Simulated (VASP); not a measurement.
Runs of VASP 6.6.1 on LaN. The structure is that of space group F-43m (No. 216), or close to it. The cells are those of the table. 

```csv
level,cell,smearing,gap on the mesh (eV),pressure (GPa)
PBEsol,"a = 3.969 Å, angles 60.0°, 2 atoms",gaussian 0.05 eV,1.07,(a)
PBE,"a = 3.969 Å, angles 60.0°, 2 atoms",fermi-dirac 0.05 eV,1.19,-0.2
PBE,"a = 3.973 Å, angles 60.0°, 2 atoms",gaussian 0.05 eV,1.19,-0.5
PBE,"a = 3.969 Å, angles 60.0°, 2 atoms",gaussian 0.05 eV,1.19,-0.2
PBE,"a = 4.059 Å, angles 60.0°, 2 atoms",gaussian 0.05 eV,1.14,(b)
```

Alike in all rows: task single point; potentials or basis VASP PAW PBE potentials, release 64 (La, N); no spin polarisation; k mesh 10 × 10 × 10; cutoff (eV) 600.

Question: Estimate the missing entries.

Answer: (a) -3.2; (b) -5.3.

Caveats: spin-orbit coupling is left out, which moves the levels of the heavy elements; the cell stands under tension (at least some runs); the PAW data sets were made with another functional, which shifts forces and pressure a little (at least some runs).

A k mesh can miss the band edges, and the runs leave out spin-orbit coupling on La.

Wall-clock times with 2 atoms in the input: PBEsol single point, 30 s; PBE single point (4 runs), 33 to 72 s each. They ran on one MPI rank of Intel Xeon (Emerald Rapids) or Intel Xeon 8481C. Launch command: `mpirun -np 1 vasp_std > vasp.out`. Each time covers all that its run computed. The hosts were shared, so the times are rough.
